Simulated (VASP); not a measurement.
The system is Ce.

```
Ce
1.0
     0.00000    2.62291    2.62291
     2.62291    0.00000    2.62291
     2.62291    2.62291    0.00000
Ce
1
Direct
  0.00000 0.00000 0.00000
```

Base run:

* Program: VASP 6.6.1
* Functional: LDA
* Potentials or basis: VASP PAW LDA potentials, release 64 (Ce)
* Cutoff: 500 eV
* k mesh: 10 × 10 × 10
* Occupations: fermi-dirac, width 0.1 eV
* Spin: collinear spin, ferromagnetic start
* Starting moments: [1.0] μB

Its results: pressure -8.5 GPa.

Task: The run is repeated on the same cell with these changes: spin from collinear spin, ferromagnetic start to no spin polarisation; further incar settings from ALGO = Normal; EDIFF = 1e-06; NBANDS = 16 to ALGO = Normal; EDIFF = 1e-06; NBANDS = 12. What comes out?

Result: Pressure -9.2 GPa.

Caveats: the cell stands under tension; the magnetic or orbital state may not be the lowest (at least some runs).

Cost: of two timed runs behind this (LDA single point), the shorter took 79 s of wall time and the longer 80 s, on one MPI rank of Intel Xeon 8481C. Launch command: `mpirun -np 1 vasp_std > vasp.out`. The hosts were shared, so the times are rough.
